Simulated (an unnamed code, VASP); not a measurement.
# Two plane-wave programs on SnTe

File POSCAR:

```
SnTe
1.0
    0.0000000000      3.1893303349      3.1893303349
    3.1893303349      0.0000000000      3.1893303349
    3.1893303349      3.1893303349      0.0000000000
Sn Te
1 1
Direct
    0.0000000000      0.0000000000      0.0000000000
    0.5000000000      0.5000000000      0.5000000000
```

INCAR.step1

```
PREC     = Accurate       # precision mode
ENCUT    = 520            # plane-wave cutoff, eV
EDIFF    = 1E-5           # SCF threshold, eV
ISMEAR   = -1             # smearing method
SIGMA    = 0.02           # smearing width, eV
LREAL    = False          # projectors in reciprocal space
LASPH    = True           # aspherical terms in the spheres
NELM     = 80             # most SCF steps
ALGO     = Normal         # electronic algorithm
ISIF     = 2              # what is computed and relaxed
LWAVE    = True           # write WAVECAR
GGA      = PE             # functional
NBANDS   = 17             # bands
```

Contents of INCAR.step2:

```
PREC     = Accurate       # precision mode
ENCUT    = 520            # plane-wave cutoff, eV
EDIFF    = 1E-7           # SCF threshold, eV
ISMEAR   = -1             # smearing method
SIGMA    = 0.02           # smearing width, eV
LREAL    = False          # projectors in reciprocal space
LASPH    = True           # aspherical terms in the spheres
NELM     = 80             # most SCF steps
ALGO     = Normal         # electronic algorithm
ISIF     = 2              # what is computed and relaxed
LWAVE    = False          # write WAVECAR
LCHARG   = True           # write CHGCAR
GGA      = PE             # functional
LHFCALC  = True           # exact exchange
HFSCREEN = 0.2079         # screening, 1/A
PRECFOCK = Normal       
LELF     = True           # ELF
LVHAR    = True         
ISTART   = 1            
NBANDS   = 17             # bands
```

The input KPOINTS:

```
regular mesh
0
Gamma
  6 6 6
```

Input for the unnamed code:

```yaml
crystal:
  lattice:
    - [0.0, 3.1893303349, 3.1893303349]
    - [3.1893303349, 0.0, 3.1893303349]
    - [3.1893303349, 3.1893303349, 0.0]
  atoms:
    - { symbol: Sn, position: [0.0, 0.0, 0.0] }
    - { symbol: Te, position: [0.5, 0.5, 0.5] }
kpoints:
  mp_grid: { grid: [6, 6, 6] }
  band_path:
    path:
      - [0.0, 0.0, 0.0]
      - [0.5, 0.0, 0.5]
      - [0.625, 0.25, 0.625]
      - [0.375, 0.375, 0.75]
      - [0.5, 0.5, 0.5]
      - [0.5, 0.25, 0.75]
    npoints: 1
hamiltonian:
  xc: hse06
scf:
  occupations: { method: fermi_dirac, width: 0.02 }
  n_extra_bands: 4
output:
  forces: true
  stress: true
  eigenvalues: true
```

Alike in both runs: task single point; functional HSE06; k mesh 6 × 6 × 6; occupations fermi-dirac, width 0.02 eV; no spin polarisation.

```csv
,VASP,unnamed code
version,VASP 6.6.1,unnamed code
potentials or method,"VASP PAW PBE potentials, release 64 (Sn_d, Te)","plane waves, PAW"
plane-wave cutoff (eV),520,420
valence electrons in the cell,20,30
```

The unnamed code gave:

```
pressure (GPa) : -0.3
```

Q: What did VASP give for the same quantities?

A: Pressure (GPa): -0.5.

VASP's potentials hold 20 valence electrons a cell and the unnamed code's 30, so a difference there can come from the potentials and not from the codes. The unnamed code's warnings: stress exchange threshold loose, stress scf threshold loose.

Spin-orbit coupling is off throughout.

Time and hardware:

- unnamed code: 32 s of wall time on 4 threads of an Intel Xeon Platinum 8581C (Emerald Rapids), started by `dft run input.yaml --threads 4 --pin off --max-ram 7372MiB --backend cpu --events-out ev --progress --plain --runs-dir out`.

Each run was timed once on a host shared with other jobs, which can slow it. A time includes anything else that the run computed. The unnamed code was a development build. These times show the scale of the cost.
